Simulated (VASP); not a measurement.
A run of VASP 6.6.1 is set up as follows.

INCAR

```
SYSTEM = Ta12HCN
  PREC = Accurate
  ENCUT = 520
  EDIFF = 1E-6
  ISMEAR = 0
  SIGMA = 0.1
  LREAL = Auto
  LASPH = .True.
  NELM = 100
  ALGO = Normal
  ISIF = 2
  LWAVE = .False.
  LCHARG = .True.
  LDIPOL = .True.
  IDIPOL = 3
  DIPOL = 0.5 0.5 0.490
  GGA = PE
  IVDW = 12
  LELF = .True.
  LVHAR = .True.
  LVACPOTAV = .True.
  NBANDS = 84
```

KPOINTS

```
Automatic mesh
0
Gamma
  4 4 1
  0 0 0
```

POSCAR

```
Ta12HCN
1.0
    5.6896945745      0.0000000000      0.0000000000
   -1.8965648582      5.3642954887      0.0000000000
    0.0000000000      0.0000000000     22.6456161666
Ta C N H
12 1 1 1
Direct
    0.2500000000      0.2500000000      0.3532692571
    0.2500000000      0.7500000000      0.3532692571
    0.7500000000      0.2500000000      0.3532692571
    0.7500000000      0.7500000000      0.3532692571
    0.4986393881      0.4985022779      0.4530967795
    0.5048192477      0.0025842984      0.4522169125
   -0.0021032421      0.4979904228      0.4541737235
    0.0044637176      0.0009753111      0.4547317509
    0.7597069051      0.7163610733      0.5526378065
    0.7397626274      0.2046960036      0.5597466847
    0.2602624235      0.7773679738      0.5526462177
    0.2594913083      0.2893057040      0.5562417404
    0.4592199398      0.6318386102      0.6215140485
    0.5703292612      0.8903876106      0.6117841202
    0.4384083907      0.5682522574      0.6675553894
```

Potentials or basis: VASP PAW PBE potentials, release 64 (Ta_pv, C, N, H).

Command:

```sh
$ cat potpaw_PBE.64/Ta_pv/POTCAR potpaw_PBE.64/C/POTCAR potpaw_PBE.64/N/POTCAR potpaw_PBE.64/H/POTCAR > POTCAR
$ mpirun -np 1 vasp_std > vasp.out
```

(1) What does it give for the largest force?

(2) What does it give for the band gap on the k mesh?

Answers

(1) 0.264 eV/Å.

(2) zero (bands 71 and 72 overlap by 0.75 eV).

Caveat: spin-orbit coupling is left out, which moves the levels of the heavy elements.

The PBE+D3(BJ) single point behind this (15 atoms in its input) took 35 min of wall time on one MPI rank of Intel Xeon Platinum 8259CL (Skylake/Cascade Lake). The host was shared with other jobs.
